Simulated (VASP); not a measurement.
# TiSi2 (Cmcm) in VASP: further runs, part 2 of 3

VASP 6.6.1. Earlier steps stand in the parts before.

## (4) Single point, PBE

This run uses another cell than the first one, of 14.35 Å³/atom.

File INCAR:

```
ALGO     = Normal         # electronic algorithm
EDIFF    = 1E-7           # SCF threshold, eV
ENCUT    = 520            # plane-wave cutoff, eV
GGA      = PE             # functional
ISIF     = 2              # what is computed and relaxed
ISMEAR   = 0              # smearing method
LASPH    = True           # aspherical terms in the spheres
LCHARG   = False          # write CHGCAR
LREAL    = False          # projectors in reciprocal space
LWAVE    = False          # write WAVECAR
NBANDS   = 29             # bands
NELM     = 80             # most SCF steps
PREC     = Accurate       # precision mode
SIGMA    = 0.15           # smearing width, eV
```

File KPOINTS:

```
k-points
0
Gamma
  12 12 12
```

File POSCAR:

```
TiSi2
1.0
    1.7736477652     -6.7807291866      0.0000000000
    1.7736477652      6.7807291866      0.0000000000
    0.0000000000      0.0000000000      3.5790023882
Ti Si
2 4
Direct
    0.8968075258      0.1031924742      0.7500000000
    0.1031924742      0.8968075258      0.2500000000
    0.5591373591      0.4408626409      0.7500000000
    0.4408626409      0.5591373591      0.2500000000
    0.2498287182      0.7501712818      0.7500000000
    0.7501712818      0.2498287182      0.2500000000
```

Potentials or basis: VASP PAW PBE potentials, release 64 (Ti_sv, Si).

Run with:

```sh
> cat potpaw_PBE.64/Ti_sv/POTCAR potpaw_PBE.64/Si/POTCAR > POTCAR
> mpirun -np 1 vasp_std > vasp.out
```

OUTCAR:

```text
EDIFF = 1E-7
   ENCUT = 520
   GGA = PE
   ISIF = 2
   ISMEAR = 0
   LASPH = True
   LREAL = False
   NELM = 80
   PREC = Accurate

 ion  position               nearest neighbor table
   1  0.897  0.103  0.750-   4 2.59   4 2.59   4 2.59   4 2.59   5 2.67   5 2.67   6 2.68   6 2.68
                             3 2.83   3 2.83
   2  0.103  0.897  0.250-   3 2.59   3 2.59   3 2.59   3 2.59   6 2.67   6 2.67   5 2.68   5 2.68
                             4 2.83   4 2.83
   3  0.559  0.441  0.750-   4 2.40   4 2.40   2 2.59   2 2.59   2 2.59   2 2.59   1 2.83   1 2.83
                             5 3.14   5 3.14   6 3.15   6 3.15
   4  0.441  0.559  0.250-   3 2.40   3 2.40   1 2.59   1 2.59   1 2.59   1 2.59   2 2.83   2 2.83
                             6 3.14   6 3.14   5 3.15   5 3.15
   5  0.250  0.750  0.750-   6 2.52   6 2.52   6 2.52   6 2.52   1 2.67   1 2.67   2 2.68   2 2.68
                             3 3.14   3 3.14   4 3.15   4 3.15
   6  0.750  0.250  0.250-   5 2.52   5 2.52   5 2.52   5 2.52   2 2.67   2 2.67   1 2.68   1 2.68
                             4 3.14   4 3.14   3 3.15   3 3.15

  LATTYP: Found a base centered orthorhombic cell.
 ALAT       =     3.5472955304
 B/A-ratio  =     3.8230415980
 C/A-ratio  =     1.0089383187

  Lattice vectors:

 A1 = (   1.7736477652,  -6.7807291866,   0.0000000000)
 A2 = (   1.7736477652,   6.7807291866,   0.0000000000)
 A3 = (   0.0000000000,   0.0000000000,   3.5790023882)

Analysis of symmetry for initial positions (statically):
=====================================================================
 Subroutine PRICEL returns:
 Original cell was already a primitive cell.

 Routine SETGRP: Setting up the symmetry group for a
 base centered orthorhombic supercell.

 Subroutine GETGRP returns: Found  8 space group operations
 (whereof  4 operations were pure point group operations)
 out of a pool of  8 trial point group operations.

The static configuration has the point symmetry C_2h.
 The point group associated with its full space group is D_2h.

Analysis of symmetry for dynamics (positions and initial velocities):
[... 140 lines left out ...]
     AMIX_MAG =   1.60;   BMIX_MAG =  1.00
  volume/ion in A,a.u.               =      14.35        96.82
  Fermi-wavevector in a.u.,A,eV,Ry     =   1.267991  2.396156 21.875470  1.607802
  Thomas-Fermi vector in A             =   2.401110
   LORBIT       =      0    0 simple, 1 ext, 2 COOP (PROOUT), +10 PAW based schemes
   GGA     = PE    functional components
   LHFCALC =     F    Hartree Fock is set to
   AEXX    =    0.0000 exact exchange contribution
   IVDW    =     0    specifies the selected vdW correction
   LEPSILON=     F    determine dielectric tensor
   LRPA    =     F    only Hartree local field effects (RPA)
 non-spin polarized calculation
 Gauss-broadening in eV      SIGMA  =   0.15
  energy-cutoff  :      520.00
  volume of cell :       86.09
 maximum number of plane-waves:      2340
 NGX is ok and might be reduce to    54

 number of electron      40.0000005 magnetization

 Free energy of the ion-electron system (eV)
  ---------------------------------------------------
  ext. energy  EPLUGINS =         0.00000000
  ---------------------------------------------------
  free energy    TOTEN  =       -40.75651883 eV

  energy without entropy =      -40.73789778  energy(sigma->0) =      -40.74720830

 E-fermi :  10.3931     XC(G=0): -11.5894

 val. band max:       10.3921212653   @ k =  -0.4167   0.2500   0.1667
 cond. band min:      10.3947988949   @ k =   0.5000   0.5000   0.4167
 fundamental gap:      0.0026776295
 Fermi energy:        10.3931047805

 k-point     1 :       0.0000    0.0000    0.0000
  band No.  band energies     occupation
      1     -46.4483      2.00000
      2     -46.4395      2.00000
      3     -22.7925      2.00000
      4     -22.7592      2.00000
      5     -22.7491      2.00000
      6     -22.7469      2.00000
[... 757 lines left out ...]
     28      13.3075      0.00000
     29      14.1218      0.00000

 [... further k-points ...]
[... 5 lines left out ...]
  --------------------------------------------------------------------------------------
  -------------------------------------------------------------------------------------
  Total       -0.0246987     -0.0015142      0.0016363      0.0000000      0.0000000      0.0000000
  in kB       -0.4596724     -0.0281820      0.0304538      0.0000000      0.0000000      0.0000000
  external PRESSURE =      -0.1524669 kB  Pullay stress =       0.0000000 kB

 VOLUME and BASIS-vectors are now :
 -----------------------------------------------------------------------------
  energy-cutoff  :      520.00
  volume of cell :       86.09
      direct lattice vectors                 reciprocal lattice vectors
     1.773647765 -6.780729187  0.000000000     0.281904902 -0.073738382  0.000000000
     1.773647765  6.780729187  0.000000000     0.281904902  0.073738382  0.000000000
     0.000000000  0.000000000  3.579002388     0.000000000  0.000000000  0.279407469

 POSITION                                       TOTAL-FORCE (eV/Angst)
 -----------------------------------------------------------------------------------
      1.77365     -5.38129      2.68425         0.000000     -0.004111      0.000000
      1.77365      5.38129      0.89475         0.000000      0.004111     -0.000000
      1.77365     -0.80199      2.68425         0.000000      0.001641     -0.000000
      1.77365      0.80199      0.89475         0.000000     -0.001641     -0.000000
      1.77365      3.39269      2.68425         0.000000      0.007330     -0.000000
      1.77365     -3.39269      0.89475         0.000000     -0.007330     -0.000000
 -----------------------------------------------------------------------------------
    total drift:                               -0.000000     -0.000000      0.000000

  FREE ENERGIE OF THE ION-ELECTRON SYSTEM (eV)
  ---------------------------------------------------
  free  energy   TOTEN  =       -40.7565188273 eV

  energy  without entropy=      -40.7378977798  energy(sigma->0) =      -40.74720830
```

stdout:

```text
POSCAR found type information on POSCAR TiSi
 POSCAR found :  2 types and       6 ions
 scaLAPACK will be used
 LDA part: xc-table for (Slater+PW92), standard interpolation
 POSCAR, INCAR and KPOINTS ok, starting setup
 FFT: planning ... GRIDC
 FFT: planning ... GRID_SOFT
 FFT: planning ... GRID
 WAVECAR not read
 entering main loop
```

Wall time 52 min (1 thread of AMD EPYC 7R43 (Zen 3), shared host); peak memory 0.68 GiB.

What came out:

```yaml
Free_energy: -40.7565 eV
Pressure: 0.0 GPa
Largest_force: 0.007 eV/Å
Band_gap_on_the_k_mesh: zero (bands 20 and 21 overlap by 0.99 eV)
```

Forces on the atoms (eV/Å):
```
Ti   0.000 -0.004  0.000
Ti   0.000  0.004  0.000
Si   0.000  0.002  0.000
Si   0.000 -0.002  0.000
Si   0.000  0.007  0.000
Si   0.000 -0.007  0.000
```

(Continued in part 3 of 3.)
